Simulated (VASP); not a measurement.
The system is ReP.

```xyz
4
Lattice="3.7487 0.0000 0.0000 -1.8743 3.2464 0.0000 0.0000 0.0000 5.0802" Properties=species:S:1:pos:R:3 pbc="T T T"
Re    0.0000    0.0000    0.0000
Re    0.0000    0.0000    2.5401
P     0.0000    2.1643    1.2700
P     1.8743    1.0821    3.8101
```

Base run:

| Quantity | Value |
| --- | --- |
| Program | VASP 6.6.1 |
| Functional | PBEsol |
| Potentials or basis | VASP PAW PBE potentials, release 64 (Re, P) |
| Cutoff | 520 eV |
| k mesh | 10 × 10 × 8 |
| Occupations | gaussian, width 0.05 eV |
| Spin | no spin polarisation |

Its results: band gap on the k mesh zero (bands 12 and 13 overlap by 1.03 eV); pressure -5.6 GPa.

Task: The run is repeated on the same cell with these changes: functional from PBEsol to PBE; further incar settings from ALGO = Normal; EDIFF = 1e-06; NBANDS = 20 to ALGO = Normal; EDIFF = 1e-07; NBANDS = 20. What comes out?

Result: Band gap on the k mesh zero (bands 12 and 13 overlap by 1.05 eV); pressure 0.4 GPa.

Caveats: spin-orbit coupling is left out, which moves the levels of the heavy elements; the cell stands under tension (at least some runs); the PAW data sets were made with another functional, which shifts forces and pressure a little (at least some runs).

Wall-clock times with 4 atoms in the input: PBEsol single point, 1.7 min; PBE single point, 1.7 min. They ran on one MPI rank of AMD EPYC 9755. Launch command: `mpirun -np 1 vasp_std > vasp.out`. The times give a sense of scale, and aren't a controlled comparison. The hosts were shared with other jobs, which can slow a run.
